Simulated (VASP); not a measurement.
# InGa3N4 (P1) in VASP: single point with PBEsol

Aim: the single point of InGa3N4 with PBEsol.

All numbers are computed with VASP 6.6.1; they aren't measurements. Logs are shortened: lines on timing, memory, paths and dates and some standing lists are left out, and cuts for length are marked.

### 1 The cell of the first run

The typed cell holds 8 atoms: a = 3.320 Å, b = 3.274 Å, c = 10.894 Å, α = 88.88°, β = 91.91°, γ = 119.77°.

### 2 Single point, PBEsol (atoms moved at random and the cell strained at random)

INCAR reads:

```
PREC = Accurate ; ENCUT = 600
EDIFF = 1E-6 ; ISMEAR = 0
SIGMA = 0.05 ; LREAL = False
LASPH = True ; NELM = 120
ALGO = Normal ; ISIF = 2
LWAVE = False ; LCHARG = True
GGA = PS ; LELF = True
LVHAR = True ; NBANDS = 46
GGA_COMPAT = False
```

KPOINTS reads:

```
regular mesh
0
Gamma
  12 12 4
```

POSCAR reads:

```
InGa3N4
1.0
    3.3191699347      0.0201549674     -0.0552358217
   -1.6421302536      2.8318794627      0.0320627575
   -0.1813015880      0.0168463936     10.8926279764
In Ga N
1 3 4
Direct
   -0.0437347980     -0.0739047080      1.0172575243
    0.9775135708      0.5340586118      0.2187294392
    0.9712061582      0.6189679113      0.7233228824
   -0.2011904601     -0.0266536682      0.5195946639
    0.6192091340      0.2102127542      0.0375023926
    0.4548751545      0.0698797980      0.5759584114
   -0.1591868607     -0.1658601673      0.3498067165
    0.0479747680      0.1666328015      0.7996289697
```

Potentials or basis: VASP PAW PBE potentials, release 64 (In_d, Ga_d, N).

Launch:

```
> cat potpaw_PBE.64/In_d/POTCAR potpaw_PBE.64/Ga_d/POTCAR potpaw_PBE.64/N/POTCAR > POTCAR
> mpirun -np 1 vasp_std > vasp.out
```

OUTCAR:

```text
PREC = Accurate
   ENCUT = 600
   EDIFF = 1E-6
   ISMEAR = 0
   LREAL = False
   LASPH = True
   NELM = 120
   ISIF = 2
   GGA = PS

 ion  position               nearest neighbor table
   1  0.956  0.926  0.017-   5 1.80   5 1.92   5 2.05   8 2.46   2 2.54   2 2.97   3 3.38
   2  0.978  0.534  0.219-   7 1.94   5 2.26   1 2.54   1 2.97
   3  0.971  0.619  0.723-   8 1.81   8 1.89   6 2.25   4 2.66   1 3.38
   4  0.799  0.973  0.520-   6 1.48   7 1.94   6 2.11   3 2.66
   5  0.619  0.210  0.038-   1 1.80   1 1.92   1 2.05   2 2.26
   6  0.455  0.070  0.576-   4 1.48   4 2.11   3 2.25
   7  0.841  0.834  0.350-   2 1.94   4 1.94
   8  0.048  0.167  0.800-   3 1.81   3 1.89   1 2.46

  LATTYP: Found a triclinic cell.
 ALAT       =     3.2737075437
 B/A-ratio  =     1.0106706480
 C/A-ratio  =     3.7087774444
 COS(alpha) =     0.0051089162
 COS(beta)  =     0.3878901624
 COS(gamma) =     0.4913398188

  Lattice vectors:

 A1 = (  -1.6421302536,   2.8318794627,   0.0320627575)
 A2 = (   1.6770396811,   2.8520344301,  -0.0231730642)
 A3 = (  -4.7799986003,   2.7948781017, -10.8053293972)

Analysis of symmetry for initial positions (statically):
=====================================================================
 Subroutine PRICEL returns:
 Original cell was already a primitive cell.

 Routine SETGRP: Setting up the symmetry group for a
 triclinic supercell.

 Subroutine GETGRP returns: Found  1 space group operations
 (whereof  1 operations were pure point group operations)
 out of a pool of  2 trial point group operations.

The static configuration has the point symmetry C_1 .

Analysis of symmetry for dynamics (positions and initial velocities):
=====================================================================
 Subroutine PRICEL returns:
 Original cell was already a primitive cell.

 Routine SETGRP: Setting up the symmetry group for a
 triclinic supercell.

 Subroutine GETGRP returns: Found  1 space group operations
 (whereof  1 operations were pure point group operations)
 out of a pool of  2 trial point group operations.

The dynamic configuration has the point symmetry C_1 .

 Subroutine INISYM returns: Found  1 space group operations
 (whereof  1 operations are pure point group operations),
 and found     1 'primitive' translations

----------------------------------------------------------------------------------------

                                     Primitive cell

  volume of cell :     102.7169

  direct lattice vectors                    reciprocal lattice vectors
     3.319169935  0.020154967 -0.055235822     0.300301760  0.174083319  0.004729117
    -1.642130254  2.831879463  0.032062757    -0.002146395  0.351884304 -0.000579945
    -0.181301588  0.016846394 10.892627976     0.001529129 -0.000153016  0.091830898

  length of vectors
     3.319690690  3.273707544 10.894149728     0.347143362  0.351891328  0.091843756

  position of ions in fractional coordinates (direct lattice)
     0.956265202  0.926095292  0.017257524
     0.977513571  0.534058612  0.218729439
     0.971206158  0.618967911  0.723322882
     0.798809540  0.973346332  0.519594664
     0.619209134  0.210212754  0.037502393
     0.454875155  0.069879798  0.575958411
     0.840813139  0.834139833  0.349806716
     0.047974768  0.166632802  0.799628970

  ion indices of the primitive-cell ions
   primitive index   ion index
                 1           1
                 2           2
                 3           3
                 4           4
                 5           5
                 6           6
                 7           7
                 8           8

----------------------------------------------------------------------------------------

 KPOINTS: regular mesh

Automatic generation of k-mesh.
 Grid dimensions read from file:
 generate k-points for:   12   12    4

 Generating k-lattice:

  Cartesian coordinates                     Fractional coordinates (reciprocal lattice)
     0.025025147  0.014506943  0.000394093     0.083333333  0.000000000  0.000000000
    -0.000178866  0.029323692 -0.000048329    -0.000000000  0.083333333 -0.000000000
     0.000382282 -0.000038254  0.022957725     0.000000000 -0.000000000  0.250000000

  Length of vectors
     0.028928613  0.029324277  0.022960939

  Shift w.r.t. Gamma in fractional coordinates (k-lattice)
     0.000000000  0.000000000  0.000000000

 Subroutine IBZKPT returns following result:
 ===========================================

 Found    292 irreducible k-points:

 Following reciprocal coordinates:
            Coordinates               Weight
  0.000000  0.000000  0.000000      1.000000
  0.083333 -0.000000 -0.000000      2.000000
  0.166667  0.000000  0.000000      2.000000
  0.250000  0.000000 -0.000000      2.000000
  0.333333 -0.000000 -0.000000      2.000000
  0.416667  0.000000  0.000000      2.000000
[... 16 lines left out ...]
  0.250000  0.166667  0.000000      2.000000
  0.333333  0.166667 -0.000000      2.000000
 [... further k-points ...]
   k-points           NKPTS =    292   k-points in BZ     NKDIM =    292   number of bands    NBANDS=     46
   number of dos      NEDOS =    301   number of ions     NIONS =      8
   total plane-waves  NPLWV =  70560
   dimension x,y,z NGX =    28 NGY =   28 NGZ =   90
   dimension x,y,z NGXF=    56 NGYF=   56 NGZF=  180
   ions per type =               1   3   4
   NGX,Y,Z   is equivalent  to a cutoff of  14.02, 14.22, 13.73 a.u.
   NGXF,Y,Z  is equivalent  to a cutoff of  28.04, 28.44, 27.47 a.u.
 SYSTEM =  unknown system
   PREC   = accura    normal or accurate (medium, high low for compatibility)
   ISTART =      0    job   : 0-new  1-cont  2-samecut
   ICHARG =      2    charge: 1-file 2-atom 10-const
   ISPIN  =      1    spin polarized calculation?
   LNONCOLLINEAR =      F non collinear calculations
   LSORBIT =      F    spin-orbit coupling
   LASPH  =      T    aspherical Exc in radial PAW
   ENCUT  =  600.0 eV  44.10 Ry    6.64 a.u.   6.63  6.54 21.76*2*pi/ulx,y,z
   NELM   =    120;   NELMIN=  2; NELMDL= -5     # of ELM steps
   EDIFF  = 0.1E-05   stopping-criterion for ELM
   LREAL  =      F    real-space projection
   EDIFFG = 0.1E-04   stopping-criterion for IOM
   NSW    =      0    number of steps for IOM
   IBRION =     -1    ionic relax: 0-MD 1-quasi-New 2-CG
   NFREE  =      0    steps in history (QN), initial steepest desc. (CG)
   ISIF   =      2    stress and relaxation
   ISYM   =      2    0-nonsym 1-usesym 2-fastsym
   POTIM  = 0.5000    time-step for ionic-motion
   TEBEG  =    0.0;   TEEND  =   0.0 temperature during run
   PSTRESS=    0.0 pullay stress
   NELECT =      72.0000    total number of electrons
   NUPDOWN=      -1.0000    fix difference up-down
   EMIN   =  10.00;   EMAX   =-10.00  energy-range for DOS
   EFERMI =   0.00;   METHOD = LEGACY
   ISMEAR =     0;   SIGMA  =   0.05  broadening in eV -4-tet -1-fermi 0-gaus
   EFERMI_NEDOS =   21; number of points for ismear=-14 and -15
   IALGO  =     38    algorithm
   IMIX   =      4    mixing-type and parameters
     AMIX     =   0.40;   BMIX     =  1.00
     AMIX_MAG =   1.60;   BMIX_MAG =  1.00
  volume/ion in A,a.u.               =      12.84        86.65
  Fermi-wavevector in a.u.,A,eV,Ry     =   1.454248  2.748129 28.774090  2.114836
  Thomas-Fermi vector in A             =   2.571420
   LORBIT       =      0    0 simple, 1 ext, 2 COOP (PROOUT), +10 PAW based schemes
   GGA     = PS    functional components
   LHFCALC =     F    Hartree Fock is set to
   AEXX    =    0.0000 exact exchange contribution
   IVDW    =     0    specifies the selected vdW correction
   LEPSILON=     F    determine dielectric tensor
   LRPA    =     F    only Hartree local field effects (RPA)
 non-spin polarized calculation
 Gauss-broadening in eV      SIGMA  =   0.05
  energy-cutoff  :      600.00
  volume of cell :      102.72
 maximum number of plane-waves:      3475
   NGX = 13   NGY = 13   NGZ = 43

 number of electron      71.9999996 magnetization

 Free energy of the ion-electron system (eV)
  ---------------------------------------------------
  ext. energy  EPLUGINS =         0.00000000
  ---------------------------------------------------
  free energy    TOTEN  =       -39.31282926 eV

  energy without entropy =      -39.30984461  energy(sigma->0) =      -39.31133694

 E-fermi :   6.1310     XC(G=0): -11.4926

 val. band max:        6.1280949560   @ k =  -0.0833   0.1667   0.0000
 cond. band min:       6.1337524988   @ k =   0.0000  -0.3333   0.2500
 fundamental gap:      0.0056575428
 Fermi energy:         6.1309614131

 k-point     1 :       0.0000    0.0000    0.0000
  band No.  band energies     occupation
      1     -12.3420      2.00000
      2     -12.0491      2.00000
      3      -9.6391      2.00000
      4      -9.5699      2.00000
      5      -9.4497      2.00000
      6      -9.4225      2.00000
[... 38 lines left out ...]
     45      14.3216      0.00000
     46      14.6306      0.00000

 k-point     2 :       0.0833   -0.0000   -0.0000
  band No.  band energies     occupation
      1     -12.2916      2.00000
      2     -12.0083      2.00000
      3      -9.6446      2.00000
      4      -9.5642      2.00000
      5      -9.4250      2.00000
      6      -9.3818      2.00000
[... 38 lines left out ...]
     45      14.1411      0.00000
     46      14.4211      0.00000

 k-point     3 :       0.1667    0.0000    0.0000
  band No.  band energies     occupation
      1     -12.1610      2.00000
      2     -11.8965      2.00000
      3      -9.6372      2.00000
      4      -9.5269      2.00000
      5      -9.4060      2.00000
      6      -9.2599      2.00000
[... 1018 lines left out ...]
     45      13.3227      0.00000
     46      13.9241      0.00000

 k-point    24 :       0.3333    0.1667   -0.0000
  band No.  band energies     occupation
      1     -11.8167      2.00000
      2     -11.5291      2.00000
      3      -9.4573      2.00000
      4      -9.4259      2.00000
      5      -9.2249      2.00000
      6      -9.1753      2.00000
[... 38 lines left out ...]
     45      13.2946      0.00000
     46      13.6850      0.00000

 [... further k-points ...]

------------------------ aborting loop because EDIFF is reached ----------------------------------------

  FORCE on cell =-STRESS in cart. coord.  units (eV):
  Direction    XX          YY          ZZ          XY          YZ          ZX
  --------------------------------------------------------------------------------------
  -------------------------------------------------------------------------------------
  Total       34.1389016      5.5494147      1.0764552    -10.3089926      0.9188682    -10.5039695
  in kB      532.4982353     86.5597138     16.7905364   -160.7995599     14.3324965   -163.8408081
  external PRESSURE =     211.9494952 kB  Pullay stress =       0.0000000 kB

 VOLUME and BASIS-vectors are now :
 -----------------------------------------------------------------------------
  energy-cutoff  :      600.00
  volume of cell :      102.72
      direct lattice vectors                 reciprocal lattice vectors
     3.319169935  0.020154967 -0.055235822     0.300301760  0.174083319  0.004729117
    -1.642130254  2.831879463  0.032062757    -0.002146395  0.351884304 -0.000579945
    -0.181301588  0.016846394 10.892627976     0.001529129 -0.000153016  0.091830898

 POSITION                                       TOTAL-FORCE (eV/Angst)
 -----------------------------------------------------------------------------------
      1.65011      2.64215      0.16485         3.034461     -2.229916     -5.409614
      2.32788      1.53578      2.34567         0.344837     -1.446199      5.333348
      2.07603      1.78460      7.84509        -0.435298      0.510717      0.840434
      0.95882      2.78125      5.64684        15.544970     -3.285745     -9.430461
      1.70326      0.60841      0.38104        -3.189974      3.948379      3.051629
      1.29063      0.21676      6.25082       -15.743732      3.328395      7.734276
      1.35761      2.38502      3.79062        -0.589574      0.398838     -3.027504
     -0.25937      0.48632      8.71275         1.034309     -1.224470      0.907893
 -----------------------------------------------------------------------------------
    total drift:                               -0.001076     -0.000093     -0.000817

  FREE ENERGIE OF THE ION-ELECTRON SYSTEM (eV)
  ---------------------------------------------------
  free  energy   TOTEN  =       -39.3128292559 eV

  energy  without entropy=      -39.3098446142  energy(sigma->0) =      -39.31133694
```

It took 62 min on 1 thread of Intel Xeon 8259CL, shared host; peak memory 1.3 GiB.

What came out:

| Item | Value |
| --- | --- |
| Free energy | -39.3128 eV |
| Pressure | 21.2 GPa |
| Largest force | 18.476 eV/Å |
| Band gap on the k mesh | zero (bands 36 and 37 overlap by 0.32 eV) |

Forces on the atoms (eV/Å):
```
In    3.034  -2.230  -5.410
Ga    0.345  -1.446   5.333
Ga   -0.435   0.511   0.840
Ga   15.545  -3.286  -9.430
N    -3.190   3.948   3.052
N   -15.744   3.328   7.734
N    -0.590   0.399  -3.028
N     1.034  -1.224   0.908
```

Caveat: the cell differs from its parent crystal (atoms moved at random and the cell strained at random); the cell stands under pressure; semilocal functionals underestimate gaps, so a narrow gap can read as zero; the PAW data sets were made with another functional, which shifts forces and pressure a little; spin-orbit coupling is left out, which moves the levels of the heavy elements.
